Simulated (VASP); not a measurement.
# AlN (P6_3mc) in VASP: single point with PBE

Aim: the single point of AlN with PBE.

All numbers are computed with VASP 6.6.1; they aren't measurements. Logs are shortened: lines on timing, memory, paths and dates and some standing lists are left out, and cuts for length are marked.

### 1 The cell of the first run

The structure is hexagonal, space group P6_3mc (No. 186). Conventional cell: a = 3.110 Å, b = 3.110 Å, c = 4.977 Å, α = 90.00°, β = 90.00°, γ = 120.00°. Al (site symmetry 3m) has 4 N at 1.88 to 1.92 Å within 2.5 Å. Within 2.5 Å of N (site symmetry 3m) lie 4 Al at 1.88 to 1.92 Å.

### 2 Single point, PBE

POSCAR

```
AlN
1.0
    3.1100980000      0.0000000000      0.0000000000
   -1.5550490000      2.6934290000      0.0000000000
    0.0000000000      0.0000000000      4.9765570000
Al N
2 2
Direct
    0.3333300000      0.6666700000      0.0000000000
    0.6666600000      0.3333300000      0.5000000000
    0.3333300000      0.6666700000      0.3850000000
    0.6666600000      0.3333300000      0.8850000000
```

INCAR.step1

```
ALGO = Normal
EDIFF = 1E-6
ENCUT = 520
GGA = PE
GGA_COMPAT = F
ISIF = 2
ISMEAR = -1
LASPH = T
LCHARG = T
LORBIT = 11
LREAL = F
LWAVE = F
NBANDS = 16
NEDOS = 2001
NELM = 120
PREC = Accurate
SIGMA = 0.1
```

KPOINTS.step1

```
k-points
0
Gamma
  9 9 5
```

INCAR.step2

```
ALGO = Normal
EDIFF = 1E-6
ENCUT = 520
GGA = PE
GGA_COMPAT = F
ICHARG = 11
ISIF = 2
ISMEAR = -5
LASPH = T
LCHARG = F
LORBIT = 10
LREAL = F
LWAVE = F
NBANDS = 16
NEDOS = 1001
NELM = 120
PREC = Accurate
SIGMA = 0.1
```

KPOINTS.step2

```
k-points
0
Gamma
  14 14 8
```

Potentials or basis: VASP PAW PBE potentials, release 64 (Al, N).

Started as:

```sh
$ cat potpaw_PBE.64/Al/POTCAR potpaw_PBE.64/N/POTCAR > POTCAR
$ cp INCAR.step1 INCAR
$ cp KPOINTS.step1 KPOINTS
$ mpirun -np 1 vasp_std > vasp.out
$ cp INCAR.step2 INCAR
$ cp KPOINTS.step2 KPOINTS
$ mpirun -np 1 vasp_std > vasp.out
```

OUTCAR:

```text
EDIFF = 1E-6
   ENCUT = 520
   GGA = PE
   ICHARG = 11
   ISIF = 2
   ISMEAR = -5
   LASPH = T
   LORBIT = 10
   LREAL = F
   NELM = 120
   PREC = Accurate

 ion  position               nearest neighbor table
   1  0.333  0.667  0.000-   4 1.88   4 1.88   4 1.88   3 1.92   2 3.07   2 3.07   2 3.07   2 3.07
                             2 3.07   2 3.07
   2  0.667  0.333  0.500-   3 1.88   3 1.88   3 1.88   4 1.92   1 3.07   1 3.07   1 3.07   1 3.07
                             1 3.07   1 3.07
   3  0.333  0.667  0.385-   2 1.88   2 1.88   2 1.88   1 1.92
   4  0.667  0.333  0.885-   1 1.88   1 1.88   1 1.88   2 1.92

  LATTYP: Found a hexagonal cell.
 ALAT       =     3.1100980000
 C/A-ratio  =     1.6001286776

  Lattice vectors:

 A1 = (   3.1100980000,   0.0000000000,   0.0000000000)
 A2 = (  -1.5550490000,   2.6934290000,   0.0000000000)
 A3 = (   0.0000000000,   0.0000000000,   4.9765570000)

Analysis of symmetry for initial positions (statically):
=====================================================================
 Subroutine PRICEL returns:
 Original cell was already a primitive cell.

 Routine SETGRP: Setting up the symmetry group for a
 hexagonal supercell.

 Subroutine GETGRP returns: Found  4 space group operations
 (whereof  1 operations were pure point group operations)
 out of a pool of 24 trial point group operations.

The static configuration has the point symmetry C_1 .
 The point group associated with its full space group is C_2v.

Analysis of symmetry for dynamics (positions and initial velocities):
=====================================================================
 Subroutine PRICEL returns:
 Original cell was already a primitive cell.

 Routine SETGRP: Setting up the symmetry group for a
 hexagonal supercell.

 Subroutine GETGRP returns: Found  4 space group operations
 (whereof  1 operations were pure point group operations)
 out of a pool of 24 trial point group operations.

The dynamic configuration has the point symmetry C_1 .
 The point group associated with its full space group is C_2v.

 Subroutine INISYM returns: Found  4 space group operations
 (whereof  1 operations are pure point group operations),
 and found     1 'primitive' translations

----------------------------------------------------------------------------------------

                                     Primitive cell

  volume of cell :      41.6878

  direct lattice vectors                    reciprocal lattice vectors
     3.110098000  0.000000000  0.000000000     0.321533276  0.185636971  0.000000000
[... 105 lines left out ...]
   EMIN   =  10.00;   EMAX   =-10.00  energy-range for DOS
   EFERMI =   0.00;   METHOD = LEGACY
   ISMEAR =    -5;   SIGMA  =   0.10  broadening in eV -4-tet -1-fermi 0-gaus
   EFERMI_NEDOS =   21; number of points for ismear=-14 and -15
   IALGO  =     38    algorithm
   IMIX   =      4    mixing-type and parameters
     AMIX     =   0.40;   BMIX     =  1.00
     AMIX_MAG =   1.60;   BMIX_MAG =  1.00
  volume/ion in A,a.u.               =      10.42        70.33
  Fermi-wavevector in a.u.,A,eV,Ry     =   1.189721  2.248248 19.258192  1.415437
  Thomas-Fermi vector in A             =   2.325822
   LORBIT       =     10    0 simple, 1 ext, 2 COOP (PROOUT), +10 PAW based schemes
   GGA     = PE    functional components
   LHFCALC =     F    Hartree Fock is set to
   AEXX    =    0.0000 exact exchange contribution
   IVDW    =     0    specifies the selected vdW correction
   LEPSILON=     F    determine dielectric tensor
   LRPA    =     F    only Hartree local field effects (RPA)
 non-spin polarized calculation
 Fermi weights with tetrahedron method with Bloechl corrections
  energy-cutoff  :      520.00
  volume of cell :       41.69
 maximum number of plane-waves:      1136

 number of electron      15.9999998 magnetization

 Free energy of the ion-electron system (eV)
  ---------------------------------------------------
  ext. energy  EPLUGINS =         0.00000000
  ---------------------------------------------------
  free energy    TOTEN  =       -29.76710570 eV

  energy without entropy =      -29.76710570  energy(sigma->0) =      -29.76710570

 E-fermi :   6.2391     XC(G=0): -10.9188

 val. band max:        6.2282312510   @ k =   0.0000   0.0000   0.0000
 cond. band min:      10.4005862534   @ k =   0.0000   0.0000   0.0000
 fundamental gap:      4.1723550025
 Fermi energy:         6.2391086392

 k-point     1 :       0.0000    0.0000    0.0000
  band No.  band energies     occupation
      1      -9.0278      2.00000
      2      -6.8748      2.00000
      3       0.1908      2.00000
      4       5.2807      2.00000
      5       5.2808      2.00000
      6       5.9336      2.00000
[... 433 lines left out ...]
      3       1.6973      2.00000
      4       1.8374      2.00000
      5       2.8652      2.00000
      6       4.2345      2.00000
[... 8 lines left out ...]
     15      18.4146      0.00000
     16      20.5006      0.00000

 [... further k-points ...]

------------------------ aborting loop because EDIFF is reached ----------------------------------------

  FORCE on cell =-STRESS in cart. coord.  units (eV):
  Direction    XX          YY          ZZ          XY          YZ          ZX
  --------------------------------------------------------------------------------------
  -------------------------------------------------------------------------------------
  Total        1.1901178      1.1906879      0.7157358      0.0000000      0.0000000      0.0000000
  in kB       45.7395561     45.7614667     27.5077296      0.0000000      0.0000000      0.0000000
  external PRESSURE =      39.6695841 kB  Pullay stress =       0.0000000 kB

 VOLUME and BASIS-vectors are now :
 -----------------------------------------------------------------------------
  energy-cutoff  :      520.00
  volume of cell :       41.69
      direct lattice vectors                 reciprocal lattice vectors
     3.110098000  0.000000000  0.000000000     0.321533276  0.185636971  0.000000000
    -1.555049000  2.693429000  0.000000000     0.000000000  0.371273941  0.000000000
     0.000000000  0.000000000  4.976557000     0.000000000  0.000000000  0.200942137

 POSITION                                       TOTAL-FORCE (eV/Angst)
 -----------------------------------------------------------------------------------
     -0.00002      1.79563      0.00000         0.000000     -0.000249      0.181475
      1.55503      0.89780      2.48828         0.000000      0.000249      0.181475
     -0.00002      1.79563      1.91597         0.000000     -0.000247     -0.181475
      1.55503      0.89780      4.40425         0.000000      0.000247     -0.181475
 -----------------------------------------------------------------------------------
    total drift:                                0.000000      0.000000      0.000696

  FREE ENERGIE OF THE ION-ELECTRON SYSTEM (eV)
  ---------------------------------------------------
  free  energy   TOTEN  =       -29.7671057026 eV

  energy  without entropy=      -29.7671057026  energy(sigma->0) =      -29.76710570

 total charge

# of ion       s       p       d       tot
------------------------------------------
    1        0.369   0.441   0.000   0.810
    2        0.369   0.441   0.000   0.810
    3        1.223   2.643   0.000   3.866
    4        1.223   2.643   0.000   3.866
--------------------------------------------------
tot          3.184   6.168   0.000   9.352
```

OSZICAR.step1:

```text
N       E                     dE             d eps       ncg     rms          rms(c)
DAV:   1     0.420931081594E+02    0.42093E+02   -0.72766E+03  2400   0.895E+02
DAV:   2    -0.310197130047E+02   -0.73113E+02   -0.67310E+02  3368   0.187E+02
DAV:   3    -0.345006993724E+02   -0.34810E+01   -0.34716E+01  3000   0.425E+01
DAV:   4    -0.345214033280E+02   -0.20704E-01   -0.20703E-01  3000   0.372E+00
DAV:   5    -0.345216707274E+02   -0.26740E-03   -0.26740E-03  3072   0.426E-01    0.122E+01
DAV:   6    -0.297551008589E+02    0.47666E+01   -0.10649E+01  2912   0.237E+01    0.416E+00
DAV:   7    -0.297787399509E+02   -0.23639E-01   -0.68188E-01  2632   0.581E+00    0.295E+00
DAV:   8    -0.297716144267E+02    0.71255E-02   -0.60418E-02  2672   0.226E+00    0.596E-01
DAV:   9    -0.297665247139E+02    0.50897E-02   -0.12302E-02  3320   0.820E-01    0.246E-01
DAV:  10    -0.297671577968E+02   -0.63308E-03   -0.23801E-03  2576   0.303E-01    0.133E-01
DAV:  11    -0.297670727507E+02    0.85046E-04   -0.18393E-04  2784   0.104E-01    0.331E-02
DAV:  12    -0.297670761603E+02   -0.34096E-05   -0.12243E-05  2752   0.279E-02    0.761E-03
DAV:  13    -0.297670760054E+02    0.15486E-06   -0.43849E-06  2808   0.161E-02
   1 F= -.29767076E+02 E0= -.29767076E+02  d E =-.200550E-09
```

Run time: 92 s. Hardware: 1 thread of Intel Xeon 8481C, shared host; peak memory 0.27 GiB.

Results:

```
Valence electrons inside the program's atomic spheres : Al 0.81; N 3.87
```

Levels at points of the mesh, in eV from the valence-band top:
```csv
k point,band 5,band 6,band 7,band 8,band 9,band 10,band 11,band 12
"(0.00, 0.00, 0.00)",-0.95,-0.29,-0.29,0.00,4.17,6.63,10.62,11.10
"(0.50, 0.00, 0.00)",-3.38,-2.17,-1.80,-0.77,5.77,5.79,8.14,10.23
"(0.00, 0.50, 0.00)",-3.38,-2.17,-1.80,-0.77,5.77,5.79,8.14,10.23
"(0.00, 0.00, 0.50)",-0.63,-0.63,-0.63,-0.63,6.45,6.45,10.29,10.29
"(0.50, 0.00, 0.50)",-1.54,-1.54,-1.39,-1.39,5.28,5.28,9.19,9.19
"(0.00, 0.50, 0.50)",-1.54,-1.54,-1.39,-1.39,5.28,5.28,9.19,9.19
```
